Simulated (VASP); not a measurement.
# K (Fm-3m) in VASP: a series of runs

The runs below take K through single point, with LDA.

All numbers are computed with VASP 6.6.1; they aren't measurements. Logs are shortened: lines on timing, memory, paths and dates and some standing lists are left out, and cuts for length are marked.

### Step 1. The cell of the first run

It takes space group Fm-3m (No. 225, cubic). The conventional cell has a = 6.361 Å, b = 6.361 Å, c = 6.361 Å, α = 90.00°, β = 90.00°, γ = 90.00°. K (site symmetry m-3m) has 12 K at 4.50 Å within 5.9 Å.

This isn't the form of K at room conditions, which is bcc.

### Step 2. Single point, LDA

Input file INCAR:

```
SYSTEM = K
ALGO = Normal ; EDIFF = 1E-6
ENCUT = 520 ; GGA = CA
ISIF = 2 ; ISMEAR = -1
LASPH = .TRUE. ; LCHARG = .FALSE.
LREAL = .FALSE. ; LWAVE = .FALSE.
NBANDS = 10 ; NELM = 60
PREC = Accurate ; SIGMA = 0.08
```

Input file KPOINTS:

```
k-points
0
G
  12 12 12
  0 0 0
```

Input file POSCAR:

```
K
1.0
    0.0000000000      3.1802824005      3.1802824005
    3.1802824005      0.0000000000      3.1802824005
    3.1802824005      3.1802824005      0.0000000000
K
1
Direct
    0.0000000000      0.0000000000      0.0000000000
```

Potentials or basis: VASP PAW LDA potentials, release 64 (K_sv).

Command:

```
> cat potpaw_LDA.64/K_sv/POTCAR > POTCAR
> mpirun -np 1 vasp_std > vasp.out
```

OUTCAR:

```text
SYSTEM = K
   EDIFF = 1E-6
   ENCUT = 520
   GGA = CA
   ISIF = 2
   ISMEAR = -1
   LASPH = .TRUE.
   LREAL = .FALSE.
   NELM = 60
   PREC = Accurate

 ion  position               nearest neighbor table
   1  0.000  0.000  0.000-

  LATTYP: Found a face centered cubic cell.
 ALAT       =     6.3605648010

  Lattice vectors:

 A1 = (   0.0000000000,   3.1802824005,   3.1802824005)
 A2 = (   3.1802824005,   0.0000000000,   3.1802824005)
 A3 = (   3.1802824005,   3.1802824005,   0.0000000000)

Analysis of symmetry for initial positions (statically):
=====================================================================
 Subroutine PRICEL returns:
 Original cell was already a primitive cell.

 Routine SETGRP: Setting up the symmetry group for a
 face centered cubic supercell.

 Subroutine GETGRP returns: Found 48 space group operations
 (whereof 48 operations were pure point group operations)
 out of a pool of 48 trial point group operations.

The static configuration has the point symmetry O_h .

Analysis of symmetry for dynamics (positions and initial velocities):
=====================================================================
 Subroutine PRICEL returns:
 Original cell was already a primitive cell.

 Routine SETGRP: Setting up the symmetry group for a
 face centered cubic supercell.

 Subroutine GETGRP returns: Found 48 space group operations
 (whereof 48 operations were pure point group operations)
 out of a pool of 48 trial point group operations.

The dynamic configuration has the point symmetry O_h .

 Subroutine INISYM returns: Found 48 space group operations
 (whereof 48 operations are pure point group operations),
 and found     1 'primitive' translations

----------------------------------------------------------------------------------------

                                     Primitive cell

  volume of cell :      64.3320

  direct lattice vectors                    reciprocal lattice vectors
     0.000000000  3.180282400  3.180282400    -0.157218743  0.157218743  0.157218743
     3.180282400  0.000000000  3.180282400     0.157218743 -0.157218743  0.157218743
     3.180282400  3.180282400  0.000000000     0.157218743  0.157218743 -0.157218743

  length of vectors
     4.497598503  4.497598503  4.497598503     0.272310850  0.272310850  0.272310850

  position of ions in fractional coordinates (direct lattice)
     0.000000000  0.000000000  0.000000000

  ion indices of the primitive-cell ions
   primitive index   ion index
                 1           1

----------------------------------------------------------------------------------------

 KPOINTS: k-points

Automatic generation of k-mesh.
 Grid dimensions read from file:
 generate k-points for:   12   12   12

 Generating k-lattice:

  Cartesian coordinates                     Fractional coordinates (reciprocal lattice)
    -0.013101562  0.013101562  0.013101562     0.083333333  0.000000000  0.000000000
     0.013101562 -0.013101562  0.013101562     0.000000000  0.083333333  0.000000000
     0.013101562  0.013101562 -0.013101562     0.000000000  0.000000000  0.083333333

  Length of vectors
     0.022692571  0.022692571  0.022692571

  Shift w.r.t. Gamma in fractional coordinates (k-lattice)
     0.000000000  0.000000000  0.000000000

 Subroutine IBZKPT returns following result:
 ===========================================

 Found     72 irreducible k-points:

 Following reciprocal coordinates:
            Coordinates               Weight
  0.000000  0.000000  0.000000      1.000000
  0.083333  0.000000  0.000000      8.000000
  0.166667  0.000000  0.000000      8.000000
  0.250000  0.000000  0.000000      8.000000
  0.333333  0.000000  0.000000      8.000000
  0.416667  0.000000  0.000000      8.000000
[... 16 lines left out ...]
  0.500000  0.166667  0.000000     24.000000
 -0.416667  0.166667  0.000000     24.000000
 [... further k-points ...]
   k-points           NKPTS =     72   k-points in BZ     NKDIM =     72   number of bands    NBANDS=     10
   number of dos      NEDOS =    301   number of ions     NIONS =      1
   total plane-waves  NPLWV =  46656
   dimension x,y,z NGX =    36 NGY =   36 NGZ =   36
   dimension x,y,z NGXF=    72 NGYF=   72 NGZF=   72
   ions per type =               1
   NGX,Y,Z   is equivalent  to a cutoff of  13.31, 13.31, 13.31 a.u.
   NGXF,Y,Z  is equivalent  to a cutoff of  26.61, 26.61, 26.61 a.u.
 SYSTEM =  K
   PREC   = accura    normal or accurate (medium, high low for compatibility)
   ISTART =      0    job   : 0-new  1-cont  2-samecut
   ICHARG =      2    charge: 1-file 2-atom 10-const
   ISPIN  =      1    spin polarized calculation?
   LNONCOLLINEAR =      F non collinear calculations
   LSORBIT =      F    spin-orbit coupling
   LASPH  =      T    aspherical Exc in radial PAW
   ENCUT  =  520.0 eV  38.22 Ry    6.18 a.u.   8.36  8.36  8.36*2*pi/ulx,y,z
   NELM   =     60;   NELMIN=  2; NELMDL= -5     # of ELM steps
   EDIFF  = 0.1E-05   stopping-criterion for ELM
   LREAL  =      F    real-space projection
   EDIFFG = 0.1E-04   stopping-criterion for IOM
   NSW    =      0    number of steps for IOM
   IBRION =     -1    ionic relax: 0-MD 1-quasi-New 2-CG
   NFREE  =      0    steps in history (QN), initial steepest desc. (CG)
   ISIF   =      2    stress and relaxation
   ISYM   =      2    0-nonsym 1-usesym 2-fastsym
   POTIM  = 0.5000    time-step for ionic-motion
   TEBEG  =    0.0;   TEEND  =   0.0 temperature during run
   PSTRESS=    0.0 pullay stress
   NELECT =       9.0000    total number of electrons
   NUPDOWN=      -1.0000    fix difference up-down
   EMIN   =  10.00;   EMAX   =-10.00  energy-range for DOS
   EFERMI =   0.00;   METHOD = LEGACY
   ISMEAR =    -1;   SIGMA  =   0.08  broadening in eV -4-tet -1-fermi 0-gaus
   EFERMI_NEDOS =   21; number of points for ismear=-14 and -15
   IALGO  =     38    algorithm
   IMIX   =      4    mixing-type and parameters
     AMIX     =   0.40;   BMIX     =  1.00
     AMIX_MAG =   1.60;   BMIX_MAG =  1.00
  volume/ion in A,a.u.               =      64.33       434.13
  Fermi-wavevector in a.u.,A,eV,Ry     =   0.849859  1.606000  9.826938  0.722260
  Thomas-Fermi vector in A             =   1.965745
   LORBIT       =      0    0 simple, 1 ext, 2 COOP (PROOUT), +10 PAW based schemes
   GGA     = CA    functional components
   LHFCALC =     F    Hartree Fock is set to
   AEXX    =    0.0000 exact exchange contribution
   IVDW    =     0    specifies the selected vdW correction
   LEPSILON=     F    determine dielectric tensor
   LRPA    =     F    only Hartree local field effects (RPA)
 non-spin polarized calculation
  energy-cutoff  :      520.00
  volume of cell :       64.33
 maximum number of plane-waves:      1762
 NGX is ok and might be reduce to    36

 number of electron       8.9999999 magnetization

 Free energy of the ion-electron system (eV)
  ---------------------------------------------------
  ext. energy  EPLUGINS =         0.00000000
  ---------------------------------------------------
  free energy    TOTEN  =        -1.17361137 eV

  energy without entropy =       -1.15865602  energy(sigma->0) =       -1.16613370

 E-fermi :  -0.0123     XC(G=0):  -6.2244

 val. band max:       -0.0163532378   @ k =  -0.4167   0.0833   0.0000
 cond. band min:       0.0775342962   @ k =   0.5000   0.3333   0.0833
 fundamental gap:      0.0938875340
 Fermi energy:        -0.0123328316

 k-point     1 :       0.0000    0.0000    0.0000
  band No.  band energies     occupation
      1     -31.7441      2.00000
      2     -15.4126      2.00000
      3     -15.4126      2.00000
      4     -15.4126      2.00000
      5      -2.3689      2.00000
      6       4.2018      0.00000
      7       4.2018      0.00000
      8       4.2018      0.00000
      9       5.5308      0.00000
     10       5.5308      0.00000

 k-point     2 :       0.0833    0.0000    0.0000
  band No.  band energies     occupation
      1     -31.7436      2.00000
      2     -15.4203      2.00000
      3     -15.4137      2.00000
      4     -15.4137      2.00000
      5      -2.2771      2.00000
      6       3.9799      0.00000
      7       4.2402      0.00000
      8       4.2402      0.00000
      9       5.4547      0.00000
     10       5.4547      0.00000

 k-point     3 :       0.1667    0.0000    0.0000
  band No.  band energies     occupation
      1     -31.7422      2.00000
      2     -15.4410      2.00000
      3     -15.4164      2.00000
      4     -15.4164      2.00000
      5      -2.0065      2.00000
      6       3.4482      0.00000
      7       4.3088      0.00000
      8       4.3088      0.00000
      9       5.3401      0.00000
     10       5.3401      0.00000

 k-point     4 :       0.2500    0.0000    0.0000
  band No.  band energies     occupation
      1     -31.7403      2.00000
      2     -15.4690      2.00000
      3     -15.4202      2.00000
      4     -15.4202      2.00000
      5      -1.5722      2.00000
      6       2.7774      0.00000
      7       4.2821      0.00000
      8       4.2821      0.00000
      9       5.4195      0.00000
     10       5.4195      0.00000
[... 222 lines left out ...]
 k-point    22 :       0.4167    0.1667    0.0000
  band No.  band energies     occupation
      1     -31.7369      2.00000
      2     -15.5007      2.00000
      3     -15.4381      2.00000
      4     -15.4339      2.00000
      5      -0.5003      1.99552
      6       1.9130      0.00000
      7       3.4091      0.00000
      8       4.2817      0.00000
      9       5.3101      0.00000
     10       6.3287      0.00000

 k-point    23 :       0.5000    0.1667    0.0000
  band No.  band energies     occupation
      1     -31.7359      2.00000
      2     -15.5126      2.00000
      3     -15.4440      2.00000
      4     -15.4340      2.00000
      5       0.1890      0.14935
      6       1.1923      0.00000
      7       3.2804      0.00000
      8       4.2090      0.00000
      9       5.5664      0.00000
     10       6.4422      0.00000

 k-point    24 :      -0.4167    0.1667    0.0000
  band No.  band energies     occupation
      1     -31.7358      2.00000
      2     -15.5135      2.00000
      3     -15.4477      2.00000
      4     -15.4317      2.00000
      5       0.4243      0.00849
      6       0.9616      0.00001
      7       3.2094      0.00000
      8       4.1993      0.00000
      9       5.7896      0.00000
     10       6.1084      0.00000

 [... further k-points ...]

------------------------ aborting loop because EDIFF is reached ----------------------------------------

  FORCE on cell =-STRESS in cart. coord.  units (eV):
  Direction    XX          YY          ZZ          XY          YZ          ZX
  --------------------------------------------------------------------------------------
  -------------------------------------------------------------------------------------
  Total       -0.0052661     -0.0052661     -0.0052661      0.0000000      0.0000000     -0.0000000
  in kB       -0.1311509     -0.1311509     -0.1311509      0.0000000      0.0000000     -0.0000000
  external PRESSURE =      -0.1311509 kB  Pullay stress =       0.0000000 kB

 VOLUME and BASIS-vectors are now :
 -----------------------------------------------------------------------------
  energy-cutoff  :      520.00
  volume of cell :       64.33
      direct lattice vectors                 reciprocal lattice vectors
     0.000000000  3.180282400  3.180282400    -0.157218743  0.157218743  0.157218743
     3.180282400  0.000000000  3.180282400     0.157218743 -0.157218743  0.157218743
     3.180282400  3.180282400  0.000000000     0.157218743  0.157218743 -0.157218743

 POSITION                                       TOTAL-FORCE (eV/Angst)
 -----------------------------------------------------------------------------------
      0.00000      0.00000      0.00000         0.000000      0.000000     -0.000000
 -----------------------------------------------------------------------------------
    total drift:                               -0.000000      0.000000      0.000000

  FREE ENERGIE OF THE ION-ELECTRON SYSTEM (eV)
  ---------------------------------------------------
  free  energy   TOTEN  =        -1.1736113712 eV

  energy  without entropy=       -1.1586560201  energy(sigma->0) =       -1.16613370
```

It took 28 s on 1 thread of Intel Xeon Platinum 8275CL at 3.00GHz (Skylake/Cascade Lake), shared host; peak memory 0.19 GiB.

Results:

| Item | Value |
| --- | --- |
| Free energy | -1.1736 eV |
| Pressure | 0.0 GPa |
| Band gap on the k mesh | zero (an odd number of electrons rules out a gap without spin polarisation) |

Levels at points of the mesh, in eV from the Fermi level:
```tsv
k point	band 1	band 2	band 3	band 4	band 5	band 6	band 7	band 8	band 9	band 10
(0.00, 0.00, 0.00)	-31.73	-15.40	-15.40	-15.40	-2.36	4.21	4.21	4.21	5.54	5.54
(0.50, 0.00, 0.00)	-31.72	-15.51	-15.42	-15.42	0.28	0.67	4.00	4.00	6.41	6.47
(0.50, 0.50, 0.00)	-31.72	-15.50	-15.44	-15.44	0.85	1.57	2.25	5.40	5.40	6.12
```

### Step 3. Single point, LDA

Input file INCAR:

```
PREC     = Accurate       # precision mode
ENCUT    = 520            # plane-wave cutoff, eV
EDIFF    = 1E-6           # SCF threshold, eV
ISMEAR   = -1             # smearing method
SIGMA    = 0.08           # smearing width, eV
LREAL    = False          # projectors in reciprocal space
LASPH    = True           # aspherical terms in the spheres
NELM     = 60             # most SCF steps
ALGO     = Normal         # electronic algorithm
ISIF     = 2              # what is computed and relaxed
LWAVE    = False          # write WAVECAR
LCHARG   = False          # write CHGCAR
GGA      = CA             # functional
NBANDS   = 10             # bands
```

Input file KPOINTS:

```
regular mesh
0
Gamma
  12 12 12
```

POSCAR is that of step 2.

Potentials or basis: VASP PAW LDA potentials, release 64 (K_sv).

Command:

```
> cat potpaw_LDA.64/K_sv/POTCAR > POTCAR
> mpirun -np 1 vasp_std > vasp.out
```

Wall time 28 s (1 thread of Intel Xeon Platinum 8275CL at 3.00GHz (Skylake/Cascade Lake), shared host); peak memory 0.19 GiB.

Results (log left out):

```
Free energy            : -1.1736 eV
Pressure               : 0.0 GPa
Band gap on the k mesh : zero (an odd number of electrons rules out a gap without spin polarisation)
```

Levels at points of the mesh, in eV from the Fermi level:
```
           k point  band 3  band 4  band 5  band 6  band 7  band 8
(0.00, 0.00, 0.00)  -15.40  -15.40   -2.36    4.21    4.21    4.21
(0.50, 0.00, 0.00)  -15.42  -15.42    0.28    0.67    4.00    4.00
(0.50, 0.50, 0.00)  -15.44  -15.44    0.85    1.57    2.25    5.40
```

### Step 4. Single point, LDA (64.33 Å³/atom)

Input file INCAR:

```
SYSTEM = K
PREC = Accurate
ENCUT = 520
EDIFF = 1E-7
ISMEAR = -1
SIGMA = 0.08
LREAL = .FALSE.
LASPH = .TRUE.
NELM = 100
ALGO = Normal
ISIF = 2
LWAVE = .FALSE.
LCHARG = .FALSE.
NBANDS = 10
```

Input file KPOINTS:

```
regular mesh
0
G
  12 12 12
  0 0 0
```

POSCAR is that of step 3.

Command:

```
> cat potpaw_LDA.64/K_sv/POTCAR > POTCAR
> mpirun -np 1 vasp_std > vasp.out
```

Wall time 30 s (1 thread of Intel Xeon Platinum 8275CL at 3.00GHz (Skylake/Cascade Lake), shared host); peak memory 0.19 GiB.

The run converged. Its results:

```
Free energy            : -1.1736 eV
Pressure               : 0.0 GPa
Band gap on the k mesh : zero (an odd number of electrons rules out a gap without spin polarisation)
```

Levels at points of the mesh, in eV from the Fermi level:
```tsv
k point	band 1	band 2	band 3	band 4	band 5	band 6	band 7	band 8	band 9	band 10
(0.00, 0.00, 0.00)	-31.73	-15.40	-15.40	-15.40	-2.36	4.21	4.21	4.21	5.54	5.54
(0.50, 0.00, 0.00)	-31.72	-15.51	-15.42	-15.42	0.28	0.67	4.00	4.00	6.41	6.47
(0.50, 0.50, 0.00)	-31.72	-15.50	-15.44	-15.44	0.85	1.57	2.25	5.40	5.40	6.11
```

The gap in the log of VASP goes by the Fermi energy; the results here count the filled bands.